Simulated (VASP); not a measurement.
# MoS2 (R-3m) in VASP: notebook

Runs on MoS2. Level: PBE+D3(BJ). Tasks: single point.

All numbers are computed with VASP 6.6.1; they aren't measurements. Logs are shortened: lines on timing, memory, paths and dates and some standing lists are left out, and cuts for length are marked.

### 1 The cell of the first run

The structure is trigonal, space group R-3m (No. 166). The conventional cell has a = 3.375 Å, b = 3.375 Å, c = 15.406 Å, α = 90.00°, β = 90.00°, γ = 120.00°. Within 3.2 Å of Mo (site symmetry -3m) lie 6 S at 2.39 Å. S (site symmetry 3m) has 3 Mo at 2.39 Å and 3 S at 3.07 Å within 3.2 Å.

### 2 Single point, PBE+D3(BJ)

Contents of INCAR:

```
SYSTEM = MoS2
PREC     = Accurate       ! precision mode
ENCUT    = 520            ! plane-wave cutoff, eV
EDIFF    = 1E-7           ! SCF threshold, eV
ISMEAR   = 0              ! smearing method
SIGMA    = 0.15           ! smearing width, eV
LREAL    = .FALSE.        ! projectors in reciprocal space
LASPH    = .TRUE.         ! aspherical terms in the spheres
NELM     = 60             ! most SCF steps
ALGO     = Normal         ! electronic algorithm
ISIF     = 2              ! what is computed and relaxed
LWAVE    = .FALSE.        ! write WAVECAR
LCHARG   = .TRUE.         ! write CHGCAR
GGA      = PE             ! functional
IVDW     = 12             ! dispersion correction
LELF     = .TRUE.         ! ELF
LVHAR    = .TRUE.       
NBANDS   = 20             ! bands
```

Contents of KPOINTS:

```
regular mesh
0
G
  18 18 18
  0 0 0
```

Contents of POSCAR:

```
MoS2
1.0
    1.6877075002      0.9743983796      5.1352255127
   -1.6877075002      0.9743983796      5.1352255127
    0.0000000000     -1.9487967591      5.1352255127
Mo S
1 2
Direct
    0.0000000000      0.0000000000      0.0000000000
    0.7563304588      0.7563304588      0.7563304588
    0.2436695412      0.2436695412      0.2436695412
```

Potentials or basis: VASP PAW PBE potentials, release 64 (Mo_sv, S).

Command:

```
cat potpaw_PBE.64/Mo_sv/POTCAR potpaw_PBE.64/S/POTCAR > POTCAR
mpirun -np 1 vasp_std > vasp.out
```

OUTCAR:

```text
SYSTEM = MoS2
   PREC = Accurate
   ENCUT = 520
   EDIFF = 1E-7
   ISMEAR = 0
   LREAL = .FALSE.
   LASPH = .TRUE.
   NELM = 60
   ISIF = 2
   GGA = PE
   IVDW = 12
 IVDW          = 12

 ion  position               nearest neighbor table
   1  0.000  0.000  0.000-   2 2.39   2 2.39   3 2.39   3 2.39   2 2.39   3 2.39
   2  0.756  0.756  0.756-   1 2.39   1 2.39   1 2.39
   3  0.244  0.244  0.244-   1 2.39   1 2.39   1 2.39

  LATTYP: Found a trigonal (rhomboedric) cell.
 ALAT       =     5.4925722457
 COS(alpha) =     0.8111692142

  Lattice vectors:

 A1 = (   1.6877075002,   0.9743983796,   5.1352255127)
 A2 = (  -1.6877075002,   0.9743983796,   5.1352255127)
 A3 = (   0.0000000000,  -1.9487967591,   5.1352255127)

Analysis of symmetry for initial positions (statically):
=====================================================================
 Subroutine PRICEL returns:
 Original cell was already a primitive cell.

 Routine SETGRP: Setting up the symmetry group for a
 trigonal (rhombohedral) supercell.

 Subroutine GETGRP returns: Found 12 space group operations
 (whereof 12 operations were pure point group operations)
 out of a pool of 12 trial point group operations.

The static configuration has the point symmetry D_3d.

Analysis of symmetry for dynamics (positions and initial velocities):
=====================================================================
 Subroutine PRICEL returns:
 Original cell was already a primitive cell.

 Routine SETGRP: Setting up the symmetry group for a
 trigonal (rhombohedral) supercell.

 Subroutine GETGRP returns: Found 12 space group operations
 (whereof 12 operations were pure point group operations)
 out of a pool of 12 trial point group operations.

The dynamic configuration has the point symmetry D_3d.

 Subroutine INISYM returns: Found 12 space group operations
 (whereof 12 operations are pure point group operations),
 and found     1 'primitive' translations

----------------------------------------------------------------------------------------

                                     Primitive cell

  volume of cell :      50.6693

  direct lattice vectors                    reciprocal lattice vectors
     1.687707500  0.974398380  5.135225513     0.296259867  0.171045714  0.064911138
    -1.687707500  0.974398380  5.135225513    -0.296259867  0.171045714  0.064911138
     0.000000000 -1.948796759  5.135225513     0.000000000 -0.342091428  0.064911138

  length of vectors
     5.492572246  5.492572246  5.492572246     0.348195349  0.348195349  0.348195349

  position of ions in fractional coordinates (direct lattice)
     0.000000000  0.000000000  0.000000000
     0.756330459  0.756330459  0.756330459
     0.243669541  0.243669541  0.243669541

  ion indices of the primitive-cell ions
   primitive index   ion index
                 1           1
                 2           2
                 3           3

----------------------------------------------------------------------------------------

 KPOINTS: regular mesh

Automatic generation of k-mesh.
 Grid dimensions read from file:
 generate k-points for:   18   18   18

 Generating k-lattice:

  Cartesian coordinates                     Fractional coordinates (reciprocal lattice)
     0.016458882  0.009502540  0.003606174     0.055555556  0.000000000 -0.000000000
    -0.016458882  0.009502540  0.003606174     0.000000000  0.055555556 -0.000000000
     0.000000000 -0.019005079  0.003606174    -0.000000000 -0.000000000  0.055555556

  Length of vectors
     0.019344186  0.019344186  0.019344186

  Shift w.r.t. Gamma in fractional coordinates (k-lattice)
     0.000000000  0.000000000  0.000000000

 Subroutine IBZKPT returns following result:
 ===========================================

 Found    580 irreducible k-points:

 Following reciprocal coordinates:
            Coordinates               Weight
  0.000000  0.000000  0.000000      1.000000
  0.055556 -0.000000  0.000000      6.000000
  0.111111 -0.000000  0.000000      6.000000
  0.166667 -0.000000 -0.000000      6.000000
  0.222222 -0.000000 -0.000000      6.000000
  0.277778 -0.000000 -0.000000      6.000000
[... 16 lines left out ...]
 -0.277778  0.055556  0.000000     12.000000
 -0.222222  0.055556  0.000000     12.000000
 [... further k-points ...]
   k-points           NKPTS =    580   k-points in BZ     NKDIM =    580   number of bands    NBANDS=     20
   number of dos      NEDOS =    301   number of ions     NIONS =      3
   total plane-waves  NPLWV =  74088
   dimension x,y,z NGX =    42 NGY =   42 NGZ =   42
   dimension x,y,z NGXF=    84 NGYF=   84 NGZF=   84
   ions per type =               1   2
   NGX,Y,Z   is equivalent  to a cutoff of  12.71, 12.71, 12.71 a.u.
   NGXF,Y,Z  is equivalent  to a cutoff of  25.42, 25.42, 25.42 a.u.
 SYSTEM =  MoS2
   PREC   = accura    normal or accurate (medium, high low for compatibility)
   ISTART =      0    job   : 0-new  1-cont  2-samecut
   ICHARG =      2    charge: 1-file 2-atom 10-const
   ISPIN  =      1    spin polarized calculation?
   LNONCOLLINEAR =      F non collinear calculations
   LSORBIT =      F    spin-orbit coupling
   LASPH  =      T    aspherical Exc in radial PAW
   ENCUT  =  520.0 eV  38.22 Ry    6.18 a.u.  10.21 10.21 10.21*2*pi/ulx,y,z
   NELM   =     60;   NELMIN=  2; NELMDL= -5     # of ELM steps
   EDIFF  = 0.1E-06   stopping-criterion for ELM
   LREAL  =      F    real-space projection
   EDIFFG = 0.1E-05   stopping-criterion for IOM
   NSW    =      0    number of steps for IOM
   IBRION =     -1    ionic relax: 0-MD 1-quasi-New 2-CG
   NFREE  =      0    steps in history (QN), initial steepest desc. (CG)
   ISIF   =      2    stress and relaxation
   ISYM   =      2    0-nonsym 1-usesym 2-fastsym
   POTIM  = 0.5000    time-step for ionic-motion
   TEBEG  =    0.0;   TEEND  =   0.0 temperature during run
   PSTRESS=    0.0 pullay stress
   NELECT =      26.0000    total number of electrons
   NUPDOWN=      -1.0000    fix difference up-down
   EMIN   =  10.00;   EMAX   =-10.00  energy-range for DOS
   EFERMI =   0.00;   METHOD = LEGACY
   ISMEAR =     0;   SIGMA  =   0.15  broadening in eV -4-tet -1-fermi 0-gaus
   EFERMI_NEDOS =   21; number of points for ismear=-14 and -15
   IALGO  =     38    algorithm
   IMIX   =      4    mixing-type and parameters
     AMIX     =   0.40;   BMIX     =  1.00
     AMIX_MAG =   1.60;   BMIX_MAG =  1.00
  volume/ion in A,a.u.               =      16.89       113.98
  Fermi-wavevector in a.u.,A,eV,Ry     =   1.310643  2.476756 23.371888  1.717785
  Thomas-Fermi vector in A             =   2.441159
   LORBIT       =      0    0 simple, 1 ext, 2 COOP (PROOUT), +10 PAW based schemes
   GGA     = PE    functional components
   LHFCALC =     F    Hartree Fock is set to
   AEXX    =    0.0000 exact exchange contribution
   IVDW    =    12    specifies the selected vdW correction
   LEPSILON=     F    determine dielectric tensor
   LRPA    =     F    only Hartree local field effects (RPA)
 non-spin polarized calculation
 Gauss-broadening in eV      SIGMA  =   0.15
  energy-cutoff  :      520.00
  volume of cell :       50.67
 maximum number of plane-waves:      1387
 NGX is ok and might be reduce to    42

 number of electron      25.9999998 magnetization

 Free energy of the ion-electron system (eV)
  ---------------------------------------------------
  ext. energy  EPLUGINS =         0.00000000
  ---------------------------------------------------
  free energy    TOTEN  =       -20.37867838 eV

  energy without entropy =      -20.35977560  energy(sigma->0) =      -20.36922699

 E-fermi :   8.3304     XC(G=0): -11.2087

 val. band max:        8.3262932668   @ k =  -0.3889   0.2778  -0.0000
 cond. band min:       8.3321608225   @ k =  -0.3333   0.2778   0.0556
 fundamental gap:      0.0058675557
 Fermi energy:         8.3303652712

 k-point     1 :       0.0000    0.0000    0.0000
  band No.  band energies     occupation
      1     -53.3444      2.00000
      2     -27.4593      2.00000
      3     -27.4593      2.00000
      4     -27.3015      2.00000
      5      -6.7701      2.00000
      6      -4.1109      2.00000
[... 12 lines left out ...]
     19      15.3665      0.00000
     20      16.9660      0.00000

 k-point     2 :       0.0556   -0.0000    0.0000
  band No.  band energies     occupation
      1     -53.3438      2.00000
      2     -27.4662      2.00000
      3     -27.4609      2.00000
      4     -27.3002      2.00000
      5      -6.7253      2.00000
      6      -4.1278      2.00000
[... 12 lines left out ...]
     19      15.5496      0.00000
     20      16.8932      0.00000

 k-point     3 :       0.1111   -0.0000    0.0000
  band No.  band energies     occupation
      1     -53.3422      2.00000
      2     -27.4861      2.00000
      3     -27.4654      2.00000
      4     -27.2964      2.00000
      5      -6.5939      2.00000
      6      -4.1744      2.00000
[... 12 lines left out ...]
     19      16.0670      0.00000
     20      16.7821      0.00000

 k-point     4 :       0.1667   -0.0000   -0.0000
  band No.  band energies     occupation
      1     -53.3398      2.00000
      2     -27.5163      2.00000
      3     -27.4723      2.00000
      4     -27.2905      2.00000
      5      -6.3860      2.00000
      6      -4.2397      2.00000
[... 12 lines left out ...]
     19      16.7960      0.00000
     20      16.8640      0.00000

 k-point     5 :       0.2222   -0.0000   -0.0000
  band No.  band energies     occupation
      1     -53.3368      2.00000
      2     -27.5532      2.00000
      3     -27.4808      2.00000
      4     -27.2833      2.00000
      5      -6.1200      2.00000
      6      -4.3076      2.00000
[... 12 lines left out ...]
     19      17.2130      0.00000
     20      17.4619      0.00000

 k-point     6 :       0.2778   -0.0000   -0.0000
  band No.  band energies     occupation
      1     -53.3337      2.00000
      2     -27.5921      2.00000
      3     -27.4898      2.00000
      4     -27.2757      2.00000
      5      -5.8260      2.00000
      6      -4.3577      2.00000
[... 12 lines left out ...]
     19      17.3117      0.00000
     20      18.0752      0.00000

 k-point     7 :       0.3333   -0.0000    0.0000
  band No.  band energies     occupation
      1     -53.3307      2.00000
      2     -27.6285      2.00000
      3     -27.4982      2.00000
      4     -27.2684      2.00000
      5      -5.5501      2.00000
      6      -4.3657      2.00000
[... 12 lines left out ...]
     19      17.1318      0.00000
     20      17.9002      0.00000
[... 277 lines left out ...]
 k-point    20 :      -0.4444    0.0556    0.0000
  band No.  band energies     occupation
      1     -53.3261      2.00000
      2     -27.6799      2.00000
      3     -27.5150      2.00000
      4     -27.2573      2.00000
      5      -5.1861      2.00000
      6      -4.2245      2.00000
[... 12 lines left out ...]
     19      16.6044      0.00000
     20      17.0689      0.00000

 k-point    21 :      -0.3889    0.0556    0.0000
  band No.  band energies     occupation
      1     -53.3272      2.00000
      2     -27.6673      2.00000
      3     -27.5118      2.00000
      4     -27.2599      2.00000
      5      -5.2468      2.00000
      6      -4.3023      2.00000
[... 12 lines left out ...]
     19      16.6737      0.00000
     20      17.2367      0.00000

 k-point    22 :      -0.3333    0.0556    0.0000
  band No.  band energies     occupation
      1     -53.3292      2.00000
      2     -27.6434      2.00000
      3     -27.5057      2.00000
      4     -27.2648      2.00000
      5      -5.4050      2.00000
      6      -4.3709      2.00000
[... 12 lines left out ...]
     19      16.8218      0.00000
     20      17.6807      0.00000

 k-point    23 :      -0.2778    0.0556    0.0000
  band No.  band energies     occupation
      1     -53.3319      2.00000
      2     -27.6111      2.00000
      3     -27.4974      2.00000
      4     -27.2713      2.00000
      5      -5.6578      2.00000
      6      -4.3792      2.00000
[... 12 lines left out ...]
     19      17.0280      0.00000
     20      18.0299      0.00000

 k-point    24 :      -0.2222    0.0556    0.0000
  band No.  band energies     occupation
      1     -53.3350      2.00000
      2     -27.5742      2.00000
      3     -27.4880      2.00000
      4     -27.2788      2.00000
      5      -5.9533      2.00000
      6      -4.3363      2.00000
[... 12 lines left out ...]
     19      17.1695      0.00000
     20      17.4977      0.00000

 [... further k-points ...]

------------------------ aborting loop because EDIFF is reached ----------------------------------------

 Edisp (eV)   -1.35482

 E8    (eV) :    -0.5480

  FORCE on cell =-STRESS in cart. coord.  units (eV):
  Direction    XX          YY          ZZ          XY          YZ          ZX
  --------------------------------------------------------------------------------------
  -------------------------------------------------------------------------------------
  Total      -0.96376    -0.96376     6.12155     0.00000     0.00000     0.00000
  in kB     -30.47434   -30.47434   193.56529     0.00000     0.00000     0.00000
  external pressure =       44.21 kB  Pullay stress =        0.00 kB

 VOLUME and BASIS-vectors are now :
 -----------------------------------------------------------------------------
  energy-cutoff  :      520.00
  volume of cell :       50.67
      direct lattice vectors                 reciprocal lattice vectors
     1.687707500  0.974398380  5.135225513     0.296259867  0.171045714  0.064911138
    -1.687707500  0.974398380  5.135225513    -0.296259867  0.171045714  0.064911138
     0.000000000 -1.948796759  5.135225513     0.000000000 -0.342091428  0.064911138

 POSITION                                       TOTAL-FORCE (eV/Angst)
 -----------------------------------------------------------------------------------
      0.00000      0.00000      0.00000         0.000000      0.000000      0.000000
      0.00000      0.00000     11.65178        -0.000000      0.000000      0.755084
      0.00000      0.00000      3.75389        -0.000000     -0.000000     -0.755084
 -----------------------------------------------------------------------------------
    total drift:                                0.000000      0.000000     -0.000000

  FREE ENERGIE OF THE ION-ELECTRON SYSTEM (eV)
  ---------------------------------------------------
  free  energy   TOTEN  =       -21.7335001704 eV

  energy  without entropy=      -21.7145973876  energy(sigma->0) =      -21.72404878
```

Run time: 8.6 min. Hardware: 1 thread of Intel Xeon 6975P-C (Granite Rapids), shared host; peak memory 0.67 GiB.

Results:

```yaml
Free_energy: -21.7335 eV
Pressure: 4.4 GPa
Largest_force: 0.755 eV/Å
Band_gap_on_the_k_mesh: zero (bands 13 and 14 overlap by 1.21 eV)
Dispersion_energy_per_atom: -0.452 eV
```

Forces on the atoms (eV/Å):
```
Mo   0.000  0.000  0.000
S    0.000  0.000  0.755
S    0.000  0.000 -0.755
```

Caveat: the stress differs along the axes, from -3 to 19 GPa.

(Continued in part 2 of 2.)
